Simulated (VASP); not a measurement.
# HBr (Fmmm) in VASP: single point with r2SCAN

Aim: the single point of HBr with r2SCAN.

Everything below comes from runs of VASP 6.6.1. Logs are shortened: lines on timing, memory, paths and dates and some standing lists are left out, and cuts for length are marked.

**1. The cell of the first run**

It takes space group Fmmm (No. 69, orthorhombic). The conventional cell has a = 5.524 Å, b = 5.609 Å, c = 6.029 Å, α = 90.00°, β = 90.00°, γ = 90.00°. Within 3.6 Å of H (site symmetry mmm) lie 6 Br at 2.76 to 3.01 Å. Within 3.6 Å of Br (site symmetry mmm) lie 6 H at 2.76 to 3.01 Å.

**2. Single point, r2SCAN**

Input file POSCAR:

```
HBr
1.0
   -2.7621130000      2.8043770000      0.0000000000
    2.7621130000      0.0000000000      3.0147060000
    2.7621130000      2.8043770000      0.0000000000
H Br
1 1
Direct
    0.0000000000      0.0000000000      0.0000000000
    0.5000000000      0.0000000000      0.5000000000
```

Input file INCAR.step1:

```
ALGO = Normal ; EDIFF = 1E-5
ENCUT = 550 ; GGA = PE
GGA_COMPAT = F ; ISMEAR = 0
LASPH = T ; LCHARG = F
LREAL = F ; LWAVE = T
NBANDS = 11 ; NELM = 120
PREC = Accurate ; SIGMA = 0.1849
```

Input file INCAR.step2:

```
ALGO = Normal ; EDIFF = 1E-6
ENCUT = 550 ; GGA_COMPAT = F
ISIF = 2 ; ISMEAR = 0
ISTART = 1 ; LASPH = T
LCHARG = F ; LMIXTAU = T
LREAL = F ; LWAVE = F
METAGGA = R2SCAN ; NBANDS = 11
NELM = 120 ; PREC = Accurate
SIGMA = 0.1849
```

Input file KPOINTS:

```
k-points
0
Gamma
  11 11 11
```

Potentials or basis: VASP PAW PBE potentials, release 64 (H, Br).

Started as:

```console
$ cat potpaw_PBE.64/H/POTCAR potpaw_PBE.64/Br/POTCAR > POTCAR
$ cp INCAR.step1 INCAR
$ mpirun -np 1 vasp_std > vasp.out
$ cp INCAR.step2 INCAR
$ mpirun -np 1 vasp_std > vasp.out
```

OUTCAR:

```text
EDIFF = 1E-6
   ENCUT = 550
   ISIF = 2
   ISMEAR = 0
   ISTART = 1
   LASPH = T
   LREAL = F
   METAGGA = R2SCAN
   NELM = 120
   PREC = Accurate

 ion  position               nearest neighbor table
   1  0.000  0.000  0.000-
   2  0.500  0.000  0.500-

  LATTYP: Found a face centered orthorhombic cell.
 ALAT       =     5.5242260000
 B/A-ratio  =     1.0153013291
 C/A-ratio  =     1.0914491913

  Lattice vectors:

 A1 = (   0.0000000000,   2.8043770000,   3.0147060000)
 A2 = (   2.7621130000,   0.0000000000,   3.0147060000)
 A3 = (   2.7621130000,   2.8043770000,   0.0000000000)

Analysis of symmetry for initial positions (statically):
=====================================================================
 Subroutine PRICEL returns:
 Original cell was already a primitive cell.

 Routine SETGRP: Setting up the symmetry group for a
 face centered orthorhombic supercell.

 Subroutine GETGRP returns: Found  8 space group operations
 (whereof  8 operations were pure point group operations)
 out of a pool of  8 trial point group operations.

The static configuration has the point symmetry D_2h.

Analysis of symmetry for dynamics (positions and initial velocities):
=====================================================================
 Subroutine PRICEL returns:
 Original cell was already a primitive cell.

 Routine SETGRP: Setting up the symmetry group for a
 face centered orthorhombic supercell.

 Subroutine GETGRP returns: Found  8 space group operations
 (whereof  8 operations were pure point group operations)
 out of a pool of  8 trial point group operations.

The dynamic configuration has the point symmetry D_2h.

 Subroutine INISYM returns: Found  8 space group operations
 (whereof  8 operations are pure point group operations),
 and found     1 'primitive' translations

----------------------------------------------------------------------------------------

                                     Primitive cell

  volume of cell :      46.7039

  direct lattice vectors                    reciprocal lattice vectors
    -2.762113000  2.804377000  0.000000000    -0.181020834  0.178292719  0.165853652
     2.762113000  0.000000000  3.014706000     0.000000000  0.000000000  0.331707304
     2.762113000  2.804377000  0.000000000     0.181020834  0.178292719 -0.165853652

  length of vectors
     3.936216277  4.088730915  3.936216277     0.303420945  0.331707304  0.303420945

  position of ions in fractional coordinates (direct lattice)
     0.000000000  0.000000000  0.000000000
     0.500000000  0.000000000  0.500000000

  ion indices of the primitive-cell ions
   primitive index   ion index
                 1           1
                 2           2

----------------------------------------------------------------------------------------

 KPOINTS: k-points

Automatic generation of k-mesh.
 Grid dimensions read from file:
 generate k-points for:   11   11   11

 Generating k-lattice:

  Cartesian coordinates                     Fractional coordinates (reciprocal lattice)
    -0.016456439  0.016208429  0.015077605     0.090909091  0.000000000 -0.000000000
     0.000000000  0.000000000  0.030155209     0.000000000  0.090909091  0.000000000
     0.016456439  0.016208429 -0.015077605    -0.000000000 -0.000000000  0.090909091

  Length of vectors
     0.027583722  0.030155209  0.027583722

  Shift w.r.t. Gamma in fractional coordinates (k-lattice)
     0.000000000  0.000000000  0.000000000

 Subroutine IBZKPT returns following result:
 ===========================================

 Found    216 irreducible k-points:

 Following reciprocal coordinates:
            Coordinates               Weight
  0.000000  0.000000  0.000000      1.000000
  0.090909 -0.000000 -0.000000      8.000000
  0.181818  0.000000  0.000000      8.000000
  0.272727 -0.000000 -0.000000      8.000000
  0.363636  0.000000  0.000000      8.000000
  0.454545  0.000000  0.000000      8.000000
[... 16 lines left out ...]
 -0.454545  0.181818 -0.000000      8.000000
 -0.363636  0.181818  0.000000      4.000000
 [... further k-points ...]
   k-points           NKPTS =    216   k-points in BZ     NKDIM =    216   number of bands    NBANDS=     11
   number of dos      NEDOS =    301   number of ions     NIONS =      2
   total plane-waves  NPLWV =  28800
   dimension x,y,z NGX =    30 NGY =   32 NGZ =   30
   dimension x,y,z NGXF=    60 NGYF=   64 NGZF=   60
   ions per type =               1   1
   NGX,Y,Z   is equivalent  to a cutoff of  12.67, 13.01, 12.67 a.u.
   NGXF,Y,Z  is equivalent  to a cutoff of  25.34, 26.02, 25.34 a.u.
 SYSTEM =  unknown system
   PREC   = accura    normal or accurate (medium, high low for compatibility)
   ISTART =      1    job   : 0-new  1-cont  2-samecut
   ICHARG =      0    charge: 1-file 2-atom 10-const
   ISPIN  =      1    spin polarized calculation?
   LNONCOLLINEAR =      F non collinear calculations
   LSORBIT =      F    spin-orbit coupling
   LASPH  =      T    aspherical Exc in radial PAW
   ENCUT  =  550.0 eV  40.42 Ry    6.36 a.u.   7.53  7.82  7.53*2*pi/ulx,y,z
   NELM   =    120;   NELMIN=  2; NELMDL=  0     # of ELM steps
   EDIFF  = 0.1E-05   stopping-criterion for ELM
   LREAL  =      F    real-space projection
   EDIFFG = 0.1E-04   stopping-criterion for IOM
   NSW    =      0    number of steps for IOM
   IBRION =     -1    ionic relax: 0-MD 1-quasi-New 2-CG
   NFREE  =      0    steps in history (QN), initial steepest desc. (CG)
   ISIF   =      2    stress and relaxation
   ISYM   =      2    0-nonsym 1-usesym 2-fastsym
   POTIM  = 0.5000    time-step for ionic-motion
   TEBEG  =    0.0;   TEEND  =   0.0 temperature during run
   PSTRESS=    0.0 pullay stress
   NELECT =       8.0000    total number of electrons
   NUPDOWN=      -1.0000    fix difference up-down
   EMIN   =  10.00;   EMAX   =-10.00  energy-range for DOS
   EFERMI =   0.00;   METHOD = LEGACY
   ISMEAR =     0;   SIGMA  =   0.18  broadening in eV -4-tet -1-fermi 0-gaus
   EFERMI_NEDOS =   21; number of points for ismear=-14 and -15
   IALGO  =     38    algorithm
   IMIX   =      4    mixing-type and parameters
     AMIX     =   0.40;   BMIX     =  1.00
     AMIX_MAG =   1.60;   BMIX_MAG =  1.00
  volume/ion in A,a.u.               =      23.35       157.59
  Fermi-wavevector in a.u.,A,eV,Ry     =   0.909188  1.718117 11.246897  0.826624
  Thomas-Fermi vector in A             =   2.033203
   LORBIT       =      0    0 simple, 1 ext, 2 COOP (PROOUT), +10 PAW based schemes
   METAGGA = R2SCAN    functional components
   LHFCALC =     F    Hartree Fock is set to
   AEXX    =    0.0000 exact exchange contribution
   IVDW    =     0    specifies the selected vdW correction
   LEPSILON=     F    determine dielectric tensor
   LRPA    =     F    only Hartree local field effects (RPA)
 non-spin polarized calculation
 Gauss-broadening in eV      SIGMA  =   0.18
  energy-cutoff  :      550.00
  volume of cell :       46.70
 maximum number of plane-waves:      1404
 NGX is ok and might be reduce to    30

 number of electron       8.0000000 magnetization

 Free energy of the ion-electron system (eV)
  ---------------------------------------------------
  ext. energy  EPLUGINS =         0.00000000
  ---------------------------------------------------
  free energy    TOTEN  =       -14.21224900 eV

  energy without entropy =      -14.20166902  energy(sigma->0) =      -14.20695901

 E-fermi :  -2.1193     XC(G=0):  -8.0213

 val. band max:       -2.1265365308   @ k =   0.0000   0.3636   0.0000
 cond. band min:      -2.0631326982   @ k =   0.0909   0.4545  -0.0000
 fundamental gap:      0.0634038326
 Fermi energy:        -2.1192673197

 k-point     1 :       0.0000    0.0000    0.0000
  band No.  band energies     occupation
      1     -16.0589      2.00000
      2      -2.5589      1.99923
      3      -2.2780      1.77516
      4      -2.2381      1.63679
      5      -2.1619      1.25584
      6       8.5651      0.00000
      7       9.5792      0.00000
      8      10.0877      0.00000
      9      10.1864      0.00000
     10      12.2186      0.00000
     11      12.7844      0.00000

 k-point     2 :       0.0909   -0.0000   -0.0000
  band No.  band energies     occupation
      1     -16.0310      2.00000
      2      -3.2323      2.00000
      3      -2.2666      1.74008
      4      -2.2100      1.51217
      5      -1.6210      0.00014
      6       8.3533      0.00000
      7       9.5135      0.00000
      8       9.9108      0.00000
      9      10.2412      0.00000
     10      11.5768      0.00000
     11      12.1752      0.00000

 k-point     3 :       0.1818    0.0000    0.0000
  band No.  band energies     occupation
      1     -15.9546      2.00000
      2      -4.0211      2.00000
      3      -2.2911      1.81125
      4      -2.2841      1.79252
      5      -0.9828      0.00000
      6       7.5595      0.00000
      7       9.4881      0.00000
      8       9.7813      0.00000
      9      10.2399      0.00000
     10      11.3853      0.00000
     11      11.5777      0.00000

 k-point     4 :       0.2727   -0.0000   -0.0000
  band No.  band energies     occupation
      1     -15.8507      2.00000
      2      -4.7160      2.00000
      3      -2.3839      1.95701
      4      -2.3167      1.86890
      5      -0.4865      0.00000
      6       6.6445      0.00000
      7       9.0363      0.00000
      8       9.6939      0.00000
      9      10.2443      0.00000
     10      12.0758      0.00000
     11      12.1484      0.00000
[... 239 lines left out ...]
 k-point    22 :       0.4545    0.1818    0.0000
  band No.  band energies     occupation
      1     -15.6627      2.00000
      2      -5.3185      2.00000
      3      -3.0351      2.00000
      4      -2.4042      1.97070
      5      -0.1674      0.00000
      6       6.4807      0.00000
      7       8.3372      0.00000
      8       9.2765      0.00000
      9      11.8998      0.00000
     10      13.1536      0.00000
     11      14.7623      0.00000

 k-point    23 :      -0.4545    0.1818   -0.0000
  band No.  band energies     occupation
      1     -15.7188      2.00000
      2      -5.1850      2.00000
      3      -2.8946      2.00000
      4      -2.3234      1.88153
      5      -0.1262      0.00000
      6       6.7385      0.00000
      7       8.1197      0.00000
      8       9.3264      0.00000
      9      11.3574      0.00000
     10      12.0722      0.00000
     11      15.1959      0.00000

 k-point    24 :      -0.3636    0.1818    0.0000
  band No.  band energies     occupation
      1     -15.8050      2.00000
      2      -4.8857      2.00000
      3      -2.6652      1.99997
      4      -2.2664      1.73954
      5      -0.2684      0.00000
      6       7.1717      0.00000
      7       8.0590      0.00000
      8       9.6215      0.00000
      9      10.8939      0.00000
     10      11.2988      0.00000
     11      13.7771      0.00000

 [... further k-points ...]

------------------------ aborting loop because EDIFF is reached ----------------------------------------

  FORCE on cell =-STRESS in cart. coord.  units (eV):
  Direction    XX          YY          ZZ          XY          YZ          ZX
  --------------------------------------------------------------------------------------
  -------------------------------------------------------------------------------------
  Total       -3.0755641     -2.6606904     -1.3170131      0.0000000      0.0000000      0.0000000
  in kB     -105.5073122    -91.2750606    -45.1801732      0.0000000      0.0000000      0.0000000
  external PRESSURE =     -80.6541820 kB  Pullay stress =       0.0000000 kB

 VOLUME and BASIS-vectors are now :
 -----------------------------------------------------------------------------
  energy-cutoff  :      550.00
  volume of cell :       46.70
      direct lattice vectors                 reciprocal lattice vectors
    -2.762113000  2.804377000  0.000000000    -0.181020834  0.178292719  0.165853652
     2.762113000  0.000000000  3.014706000     0.000000000  0.000000000  0.331707304
     2.762113000  2.804377000  0.000000000     0.181020834  0.178292719 -0.165853652

 POSITION                                       TOTAL-FORCE (eV/Angst)
 -----------------------------------------------------------------------------------
      0.00000      0.00000      0.00000        -0.000000     -0.000000      0.000000
      0.00000      2.80438      0.00000         0.000000      0.000000      0.000000
 -----------------------------------------------------------------------------------
    total drift:                                0.000000      0.000000     -0.000000

  FREE ENERGIE OF THE ION-ELECTRON SYSTEM (eV)
  ---------------------------------------------------
  free  energy   TOTEN  =       -14.2122489990 eV

  energy  without entropy=      -14.2016690154  energy(sigma->0) =      -14.20695901
```

It took 7.1 min on 1 thread of Intel Xeon 8481C, shared host; peak memory 0.26 GiB.

What came out:

| Property | Result |
| --- | --- |
| Free energy | -14.2122 eV |
| Pressure | -8.1 GPa |
| Band gap on the k mesh | zero (bands 4 and 5 overlap by 0.40 eV) |

Levels at points of the mesh, in eV from the Fermi level:
```csv
k point,band 2,band 3,band 4,band 5,band 6,band 7
"(0.00, 0.00, 0.00)",-0.44,-0.16,-0.12,-0.04,10.68,11.70
```

Caveat: the stress differs along the axes, from -11 to -5 GPa; semilocal functionals underestimate gaps, and a narrow one can read as zero; the PAW data sets were made with another functional, which shifts forces and pressure a little.

The gap in the log of VASP goes by the Fermi energy; the results here count the filled bands.